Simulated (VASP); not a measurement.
# Al2Ru in VASP: notebook

Al2Ru is run at these levels: PBEsol; tasks: single point.

Everything below comes from runs of VASP 6.6.1. Logs are shortened: lines on timing, memory, paths and dates and some standing lists are left out, and cuts for length are marked.

## 1. The cell of the first run

It takes space group Fddd (No. 70, orthorhombic). The conventional cell has a = 4.860 Å, b = 8.278 Å, c = 8.989 Å, α = 90.00°, β = 90.00°, γ = 90.00°. Al (site symmetry 2) has 5 Ru at 2.63 to 2.82 Å and 9 Al at 2.68 to 3.29 Å within 3.5 Å. Within 3.5 Å of Ru (site symmetry 222) lie 10 Al at 2.63 to 2.82 Å and 4 Ru at 3.29 Å.

## 2. Single point, PBEsol (15.07 Å³/atom)

Contents of INCAR:

```
ALGO = Normal
EDIFF = 1E-7
ENCUT = 520
GGA = PS
ISIF = 2
ISMEAR = 0
LASPH = T
LCHARG = F
LREAL = F
LWAVE = F
NBANDS = 29
NELM = 60
PREC = Accurate
SIGMA = 0.01
```

Contents of KPOINTS:

```
k-points
0
Gamma
  10 10 10
```

Contents of POSCAR:

```
Al2Ru
1.0
    0.0000000000      4.1392265933      4.4946379714
    2.4302226504      0.0000000000      4.4946379714
    2.4302226504      4.1392265933      0.0000000000
Al Ru
4 2
Direct
    0.0770593593      0.4229406407      0.0770593593
    0.4229406407      0.0770593593      0.4229406407
    0.1729406407      0.8270593593      0.1729406407
    0.8270593593      0.1729406407      0.8270593593
    0.7500000000      0.7500000000      0.7500000000
    0.5000000000      0.5000000000      0.5000000000
```

Potentials or basis: VASP PAW PBE potentials, release 64 (Al, Ru_pv).

Started as:

```
> cat potpaw_PBE.64/Al/POTCAR potpaw_PBE.64/Ru_pv/POTCAR > POTCAR
> mpirun -np 1 vasp_std > vasp.out
```

OUTCAR:

```text
EDIFF = 1E-7
   ENCUT = 520
   GGA = PS
   ISIF = 2
   ISMEAR = 0
   LASPH = T
   LREAL = F
   NELM = 60
   PREC = Accurate

 ion  position               nearest neighbor table
   1  0.077  0.423  0.077-   6 2.63   6 2.63   3 2.68   3 2.68   5 2.71   2 2.74   2 2.74   5 2.82
                             5 2.82   2 2.86   4 3.29   4 3.29   4 3.29   4 3.29
   2  0.423  0.077  0.423-   6 2.63   6 2.63   4 2.68   4 2.68   5 2.71   1 2.74   1 2.74   5 2.82
                             5 2.82   1 2.86   3 3.29   3 3.29   3 3.29   3 3.29
   3  0.173  0.827  0.173-   5 2.63   5 2.63   1 2.68   1 2.68   6 2.71   4 2.74   4 2.74   6 2.82
                             6 2.82   4 2.86   2 3.29   2 3.29   2 3.29   2 3.29
   4  0.827  0.173  0.827-   5 2.63   5 2.63   2 2.68   2 2.68   6 2.71   3 2.74   3 2.74   6 2.82
                             6 2.82   3 2.86   1 3.29   1 3.29   1 3.29   1 3.29
   5  0.750  0.750  0.750-   4 2.63   3 2.63   4 2.63   3 2.63   1 2.71   2 2.71   2 2.82   2 2.82
                             1 2.82   1 2.82   6 3.29   6 3.29   6 3.29   6 3.29
   6  0.500  0.500  0.500-   1 2.63   2 2.63   1 2.63   2 2.63   3 2.71   4 2.71   3 2.82   3 2.82
                             4 2.82   4 2.82   5 3.29   5 3.29   5 3.29   5 3.29

  LATTYP: Found a face centered orthorhombic cell.
 ALAT       =     4.8604453008
 B/A-ratio  =     1.7032293698
 C/A-ratio  =     1.8494757962

  Lattice vectors:

 A1 = (   0.0000000000,   4.1392265933,   4.4946379714)
 A2 = (   2.4302226504,   0.0000000000,   4.4946379714)
 A3 = (   2.4302226504,   4.1392265933,   0.0000000000)

Analysis of symmetry for initial positions (statically):
=====================================================================
 Subroutine PRICEL returns:
 Original cell was already a primitive cell.

 Routine SETGRP: Setting up the symmetry group for a
 face centered orthorhombic supercell.

 Subroutine GETGRP returns: Found  8 space group operations
 (whereof  4 operations were pure point group operations)
 out of a pool of  8 trial point group operations.

The static configuration has the point symmetry D_2 .
 The point group associated with its full space group is D_2h.

Analysis of symmetry for dynamics (positions and initial velocities):
=====================================================================
 Subroutine PRICEL returns:
 Original cell was already a primitive cell.

 Routine SETGRP: Setting up the symmetry group for a
 face centered orthorhombic supercell.

 Subroutine GETGRP returns: Found  8 space group operations
 (whereof  4 operations were pure point group operations)
 out of a pool of  8 trial point group operations.

The dynamic configuration has the point symmetry D_2 .
 The point group associated with its full space group is D_2h.

 Subroutine INISYM returns: Found  8 space group operations
 (whereof  4 operations are pure point group operations),
 and found     1 'primitive' translations

----------------------------------------------------------------------------------------

                                     Primitive cell

  volume of cell :      90.4253

  direct lattice vectors                    reciprocal lattice vectors
     0.000000000  4.139226593  4.494637971    -0.205742466  0.120795513  0.111243665
     2.430222650  0.000000000  4.494637971     0.205742466 -0.120795513  0.111243665
     2.430222650  4.139226593  0.000000000     0.205742466  0.120795513 -0.111243665

  length of vectors
     6.110234634  5.109574603  4.799914470     0.263242609  0.263242609  0.263242609

  position of ions in fractional coordinates (direct lattice)
     0.077059359  0.422940641  0.077059359
     0.422940641  0.077059359  0.422940641
     0.172940641  0.827059359  0.172940641
     0.827059359  0.172940641  0.827059359
     0.750000000  0.750000000  0.750000000
     0.500000000  0.500000000  0.500000000

  ion indices of the primitive-cell ions
   primitive index   ion index
                 1           1
                 2           2
                 3           3
                 4           4
                 5           5
                 6           6

----------------------------------------------------------------------------------------

 KPOINTS: k-points

Automatic generation of k-mesh.
 Grid dimensions read from file:
 generate k-points for:   10   10   10

 Generating k-lattice:

  Cartesian coordinates                     Fractional coordinates (reciprocal lattice)
    -0.020574247  0.012079551  0.011124366     0.100000000  0.000000000  0.000000000
     0.020574247 -0.012079551  0.011124366     0.000000000  0.100000000 -0.000000000
     0.020574247  0.012079551 -0.011124366     0.000000000 -0.000000000  0.100000000

  Length of vectors
     0.026324261  0.026324261  0.026324261

  Shift w.r.t. Gamma in fractional coordinates (k-lattice)
     0.000000000  0.000000000  0.000000000

 Subroutine IBZKPT returns following result:
 ===========================================

 Found    171 irreducible k-points:

 Following reciprocal coordinates:
            Coordinates               Weight
  0.000000  0.000000  0.000000      1.000000
  0.100000  0.000000  0.000000      8.000000
  0.200000  0.000000  0.000000      8.000000
  0.300000  0.000000  0.000000      8.000000
  0.400000 -0.000000 -0.000000      8.000000
  0.500000  0.000000 -0.000000      4.000000
[... 16 lines left out ...]
  0.300000  0.300000  0.000000      2.000000
  0.400000  0.300000 -0.000000      8.000000
 [... further k-points ...]
   k-points           NKPTS =    171   k-points in BZ     NKDIM =    171   number of bands    NBANDS=     29
   number of dos      NEDOS =    301   number of ions     NIONS =      6
   total plane-waves  NPLWV =  69120
   dimension x,y,z NGX =    48 NGY =   40 NGZ =   36
   dimension x,y,z NGXF=    96 NGYF=   80 NGZF=   72
   ions per type =               4   2
   NGX,Y,Z   is equivalent  to a cutoff of  13.06, 13.01, 12.47 a.u.
   NGXF,Y,Z  is equivalent  to a cutoff of  26.12, 26.03, 24.94 a.u.
 SYSTEM =  unknown system
   PREC   = accura    normal or accurate (medium, high low for compatibility)
   ISTART =      0    job   : 0-new  1-cont  2-samecut
   ICHARG =      2    charge: 1-file 2-atom 10-const
   ISPIN  =      1    spin polarized calculation?
   LNONCOLLINEAR =      F non collinear calculations
   LSORBIT =      F    spin-orbit coupling
   LASPH  =      T    aspherical Exc in radial PAW
   ENCUT  =  520.0 eV  38.22 Ry    6.18 a.u.  11.36  9.50  8.92*2*pi/ulx,y,z
   NELM   =     60;   NELMIN=  2; NELMDL= -5     # of ELM steps
   EDIFF  = 0.1E-06   stopping-criterion for ELM
   LREAL  =      F    real-space projection
   EDIFFG = 0.1E-05   stopping-criterion for IOM
   NSW    =      0    number of steps for IOM
   IBRION =     -1    ionic relax: 0-MD 1-quasi-New 2-CG
   NFREE  =      0    steps in history (QN), initial steepest desc. (CG)
   ISIF   =      2    stress and relaxation
   ISYM   =      2    0-nonsym 1-usesym 2-fastsym
   POTIM  = 0.5000    time-step for ionic-motion
   TEBEG  =    0.0;   TEEND  =   0.0 temperature during run
   PSTRESS=    0.0 pullay stress
   NELECT =      40.0000    total number of electrons
   NUPDOWN=      -1.0000    fix difference up-down
   EMIN   =  10.00;   EMAX   =-10.00  energy-range for DOS
   EFERMI =   0.00;   METHOD = LEGACY
   ISMEAR =     0;   SIGMA  =   0.01  broadening in eV -4-tet -1-fermi 0-gaus
   EFERMI_NEDOS =   21; number of points for ismear=-14 and -15
   IALGO  =     38    algorithm
   IMIX   =      4    mixing-type and parameters
     AMIX     =   0.40;   BMIX     =  1.00
     AMIX_MAG =   1.60;   BMIX_MAG =  1.00
  volume/ion in A,a.u.               =      15.07       101.70
  Fermi-wavevector in a.u.,A,eV,Ry     =   1.247378  2.357203 21.170019  1.555953
  Thomas-Fermi vector in A             =   2.381513
   LORBIT       =      0    0 simple, 1 ext, 2 COOP (PROOUT), +10 PAW based schemes
   GGA     = PS    functional components
   LHFCALC =     F    Hartree Fock is set to
   AEXX    =    0.0000 exact exchange contribution
   IVDW    =     0    specifies the selected vdW correction
   LEPSILON=     F    determine dielectric tensor
   LRPA    =     F    only Hartree local field effects (RPA)
 non-spin polarized calculation
 Gauss-broadening in eV      SIGMA  =   0.01
  energy-cutoff  :      520.00
  volume of cell :       90.43
 maximum number of plane-waves:      2466
 NGX is ok and might be reduce to    48
   NGX = 23   NGY = 19   NGZ = 17

 number of electron      40.0000001 magnetization

 Free energy of the ion-electron system (eV)
  ---------------------------------------------------
  ext. energy  EPLUGINS =         0.00000000
  ---------------------------------------------------
  free energy    TOTEN  =       -40.45085852 eV

  energy without entropy =      -40.45085842  energy(sigma->0) =      -40.45085847

 E-fermi :   9.4040     XC(G=0): -11.5784

 val. band max:        9.3821662373   @ k =   0.0000   0.0000   0.0000
 cond. band min:       9.4272850432   @ k =   0.0000   0.3000   0.3000
 fundamental gap:      0.0451188059
 Fermi energy:         9.4040174873

 k-point     1 :       0.0000    0.0000    0.0000
  band No.  band energies     occupation
      1     -33.1655      2.00000
      2     -33.1065      2.00000
      3     -33.0867      2.00000
      4     -33.0387      2.00000
      5     -33.0378      2.00000
      6     -33.0295      2.00000
[... 21 lines left out ...]
     28      12.8135      0.00000
     29      13.3000      0.00000

 k-point     2 :       0.1000    0.0000    0.0000
  band No.  band energies     occupation
      1     -33.1648      2.00000
      2     -33.1089      2.00000
      3     -33.0849      2.00000
      4     -33.0414      2.00000
      5     -33.0356      2.00000
      6     -33.0296      2.00000
[... 21 lines left out ...]
     28      13.4352      0.00000
     29      13.8354      0.00000

 k-point     3 :       0.2000    0.0000    0.0000
  band No.  band energies     occupation
      1     -33.1626      2.00000
      2     -33.1142      2.00000
      3     -33.0812      2.00000
      4     -33.0445      2.00000
      5     -33.0338      2.00000
      6     -33.0296      2.00000
[... 21 lines left out ...]
     28      14.3289      0.00000
     29      14.5563      0.00000

 k-point     4 :       0.3000    0.0000    0.0000
  band No.  band energies     occupation
      1     -33.1595      2.00000
      2     -33.1201      2.00000
      3     -33.0777      2.00000
      4     -33.0473      2.00000
      5     -33.0330      2.00000
      6     -33.0292      2.00000
[... 21 lines left out ...]
     28      15.0953      0.00000
     29      15.7565      0.00000

 k-point     5 :       0.4000   -0.0000   -0.0000
  band No.  band energies     occupation
      1     -33.1565      2.00000
      2     -33.1250      2.00000
      3     -33.0752      2.00000
      4     -33.0493      2.00000
      5     -33.0327      2.00000
      6     -33.0288      2.00000
[... 21 lines left out ...]
     28      15.5008      0.00000
     29      16.2719      0.00000
[... 510 lines left out ...]
     28      15.3142      0.00000
     29      15.7704      0.00000

 k-point    22 :      -0.2000    0.2000    0.0000
  band No.  band energies     occupation
      1     -33.1587      2.00000
      2     -33.1233      2.00000
      3     -33.0750      2.00000
      4     -33.0469      2.00000
      5     -33.0341      2.00000
      6     -33.0294      2.00000
[... 21 lines left out ...]
     28      15.5221      0.00000
     29      15.7788      0.00000

 k-point    23 :       0.3000    0.3000    0.0000
  band No.  band energies     occupation
      1     -33.1540      2.00000
      2     -33.1192      2.00000
      3     -33.0810      2.00000
      4     -33.0582      2.00000
      5     -33.0272      2.00000
      6     -33.0267      2.00000
[... 21 lines left out ...]
     28      13.4748      0.00000
     29      14.4694      0.00000

 k-point    24 :       0.4000    0.3000   -0.0000
  band No.  band energies     occupation
      1     -33.1502      2.00000
      2     -33.1242      2.00000
      3     -33.0781      2.00000
      4     -33.0611      2.00000
      5     -33.0268      2.00000
      6     -33.0262      2.00000
[... 21 lines left out ...]
     28      13.7303      0.00000
     29      14.9591      0.00000

 [... further k-points ...]

------------------------ aborting loop because EDIFF is reached ----------------------------------------

  FORCE on cell =-STRESS in cart. coord.  units (eV):
  Direction    XX          YY          ZZ          XY          YZ          ZX
  --------------------------------------------------------------------------------------
  -------------------------------------------------------------------------------------
  Total       -7.7746057     -7.7571129     -7.7176619      0.0000000      0.0000000      0.0000000
  in kB     -137.7523377   -137.4423958   -136.7433940      0.0000000      0.0000000      0.0000000
  external PRESSURE =    -137.3127092 kB  Pullay stress =       0.0000000 kB

 VOLUME and BASIS-vectors are now :
 -----------------------------------------------------------------------------
  energy-cutoff  :      520.00
  volume of cell :       90.43
      direct lattice vectors                 reciprocal lattice vectors
     0.000000000  4.139226593  4.494637971    -0.205742466  0.120795513  0.111243665
     2.430222650  0.000000000  4.494637971     0.205742466 -0.120795513  0.111243665
     2.430222650  4.139226593  0.000000000     0.205742466  0.120795513 -0.111243665

 POSITION                                       TOTAL-FORCE (eV/Angst)
 -----------------------------------------------------------------------------------
      1.21511      0.63793      2.24732        -0.000000     -0.000234     -0.000000
      1.21511      3.50129      2.24732        -0.000000      0.000234     -0.000000
      2.43022      1.43168      4.49464         0.000000      0.000234      0.000000
      2.43022      6.84677      4.49464         0.000000     -0.000234      0.000000
      3.64533      6.20884      6.74196        -0.000000      0.000000      0.000000
      2.43022      4.13923      4.49464         0.000000      0.000000      0.000000
 -----------------------------------------------------------------------------------
    total drift:                               -0.000000     -0.000000     -0.000000

  FREE ENERGIE OF THE ION-ELECTRON SYSTEM (eV)
  ---------------------------------------------------
  free  energy   TOTEN  =       -40.4508585191 eV

  energy  without entropy=      -40.4508584212  energy(sigma->0) =      -40.45085847
```

Wall time 5.4 min (1 thread of Intel Xeon Platinum 8488C (Sapphire Rapids), shared host); peak memory 0.5 GiB.

Results:

```yaml
Free_energy: -40.4509 eV
Pressure: -13.7 GPa
```

Caveat: the cell stands under tension; the PAW data sets were made with another functional, which shifts forces and pressure a little.

## 3. Single point, PBEsol

Contents of INCAR:

```
SYSTEM = Al2Ru
  PREC = Accurate
  ENCUT = 500
  EDIFF = 1E-6
  ISMEAR = 0
  SIGMA = 0.1
  LREAL = .False.
  LASPH = .True.
  NELM = 120
  ALGO = Normal
  ISIF = 2
  LWAVE = .False.
  LCHARG = .True.
  GGA = PS
  LELF = .True.
  LVHAR = .True.
  NBANDS = 52
  GGA_COMPAT = .False.
```

Contents of KPOINTS:

```
Automatic mesh
0
Gamma
  8 6 6
  0 0 0
```

Contents of POSCAR:

```
Al2Ru
1.0
    4.7011381848      0.0000000000      0.0000000000
    0.0000000000     -3.9876480406      4.3850793487
    0.0000000000     -3.9876480406     -4.3850793487
Al Ru
8 4
Direct
    0.7500000000      0.6710518264      0.1710518264
    0.2500000000      0.1710518264      0.6710518264
    0.7500000000      0.3289481736      0.8289481736
    0.2500000000      0.8289481736      0.3289481736
    1.0000000000      0.8289481736      0.8289481736
    0.5000000000      0.3289481736      0.3289481736
    1.0000000000      0.1710518264      0.1710518264
    0.5000000000      0.6710518264      0.6710518264
    0.2500000000      0.5000000000      0.0000000000
    0.7500000000      1.0000000000      0.5000000000
    0.0000000000      0.5000000000      0.5000000000
    0.5000000000      0.0000000000      0.0000000000
```

Potentials or basis: VASP PAW PBE potentials, release 64 (Al, Ru_pv).

Started as:

```
> cat potpaw_PBE.64/Al/POTCAR potpaw_PBE.64/Ru_pv/POTCAR > POTCAR
> mpirun -np 1 vasp_std > vasp.out
```

Wall time 7.8 min (1 thread of Intel Xeon Platinum 8259CL at 2.50GHz (Skylake/Cascade Lake), shared host); peak memory 0.51 GiB.

Results (log left out):

```
Free energy : -81.6617 eV
Pressure    : 0.1 GPa
```

Forces in eV/Å, atoms in the order of the input:
```
Al   0.000 -0.003  0.000
Al   0.000 -0.003  0.000
Al   0.000  0.003  0.000
Al   0.000  0.003  0.000
Al   0.000  0.003  0.000
Al   0.000  0.003  0.000
Al   0.000 -0.003  0.000
Al   0.000 -0.003  0.000
Ru   0.000  0.000  0.000
Ru   0.000  0.000  0.000
Ru   0.000  0.000  0.000
Ru   0.000  0.000  0.000
```

Levels at points of the mesh, in eV from the Fermi level:
| k point | band 36 | band 37 | band 38 | band 39 | band 40 | band 41 | band 42 | band 43 | band 44 | band 45 |
| --- | --- | --- | --- | --- | --- | --- | --- | --- | --- | --- |
| (0.00, 0.00, 0.00) | -1.27 | -1.27 | -1.25 | -1.23 | 0.00 | 0.35 | 0.35 | 1.68 | 2.29 | 2.36 |
| (0.50, 0.00, 0.00) | -1.63 | -1.37 | -1.37 | -1.31 | -1.31 | 0.16 | 0.16 | 1.11 | 1.11 | 1.38 |
| (0.00, 0.50, 0.00) | -1.83 | -1.83 | -1.83 | -0.98 | -0.98 | 0.50 | 0.50 | 1.52 | 1.52 | 2.62 |
| (0.50, 0.50, 0.00) | -2.11 | -1.14 | -1.14 | -0.89 | -0.89 | 0.34 | 0.34 | 0.73 | 0.73 | 1.84 |
| (0.00, 0.50, 0.50) | -1.59 | -1.45 | -1.45 | -1.35 | -1.35 | 1.76 | 1.76 | 2.26 | 2.26 | 2.42 |
| (0.50, 0.50, 0.50) | -1.99 | -1.13 | -1.13 | -1.13 | -1.13 | 1.71 | 1.71 | 1.71 | 1.71 | 2.67 |

Caveat: the PAW data sets were made with another functional, which shifts forces and pressure a little.

[end of part 1 of 2]
